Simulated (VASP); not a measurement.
Here is a VASP 6.6.1 calculation.

File INCAR:

```
SYSTEM = P
PREC = Accurate ; ENCUT = 520
EDIFF = 1E-7 ; ISMEAR = 0
SIGMA = 0.15 ; LREAL = .False.
LASPH = .True. ; NELM = 60
ALGO = Normal ; ISIF = 2
LWAVE = .False. ; LCHARG = .False.
GGA = PS ; NBANDS = 12
```

File KPOINTS:

```
regular mesh
0
Gamma
  24 24 12
  0 0 0
```

Contents of POSCAR:

```
P
1.0
    2.5321266498      0.0000000000      0.0052449062
    0.0000000000      2.5320105085      0.0000000000
   -0.0102982953      0.0000000000      4.7929475527
P
2
Direct
    0.0000000000      0.0000000000      0.2500000000
    1.0000000000      0.0000000000      0.7500000000
```

Potentials or basis: VASP PAW PBE potentials, release 64 (P).

The run is started by

```bash
$ cat potpaw_PBE.64/P/POTCAR > POTCAR
$ mpirun -np 1 vasp_std > vasp.out
```

(1) Estimate the pressure.

(2) What does it give for the band gap on the k mesh?

Results:

(1) -7.5 GPa.

(2) zero (bands 5 and 6 overlap by 9.09 eV).

Caveat: the cell differs from its parent crystal (strain +0.040 along x and y, +0.000 along z); the stress differs along the axes, from -11 to -1 GPa; the PAW data sets were made with another functional, which shifts forces and pressure a little.

Timing: the PBEsol single point behind this (2 atoms in its input) took 3.7 min of wall time on one MPI rank of AMD EPYC 9R45 (Zen 5). The host was shared, so the time is rough.
